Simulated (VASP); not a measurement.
Input of a VASP 6.6.1 run:

INCAR

```
SYSTEM = TeWS
PREC = Accurate
ENCUT = 400
EDIFF = 1E-6
ISMEAR = 0
SIGMA = 0.01
LREAL = .False.
LASPH = .True.
NELM = 120
ALGO = Normal
ISIF = 2
LWAVE = .False.
LCHARG = .False.
LDIPOL = .True.
IDIPOL = 3
DIPOL = 0.5 0.5 0.293
GGA = PE
NBANDS = 20
GGA_COMPAT = .False.
NELMDL = -8
```

File KPOINTS:

```
regular mesh
0
Gamma
  6 6 1
  0 0 0
```

File POSCAR:

```
TeWS
1.0
    3.3448306309      0.0000000000      0.0000000000
   -1.6724153155      2.8967082977      0.0000000000
    0.0000000000      0.0000000000     30.7478601040
W S Te
1 1 1
Direct
    0.0000000000      0.0000000000      0.2984740214
    0.3333333333      0.6666666667      0.3453154305
    0.6666666667      0.3333333333      0.2343204364
```

Potentials or basis: VASP PAW PBE potentials, release 64 (W_sv, S, Te).

The run is started by

```sh
$ cat potpaw_PBE.64/W_sv/POTCAR potpaw_PBE.64/S/POTCAR potpaw_PBE.64/Te/POTCAR > POTCAR
$ mpirun -np 1 vasp_std > vasp.out
```

(1) Predict the largest force.

(2) Predict the band gap on the k mesh.

Results:

(1) 0.404 eV/Å.

(2) 0.33 eV (least direct gap 0.56 eV).

Caveat: spin-orbit coupling is left out, which moves the levels of the heavy elements.

Cost: the PBE single point behind this (3 atoms in its input) took 62 s of wall time on one MPI rank of Intel Xeon 8481C. The host was shared with other jobs, which can slow a run.
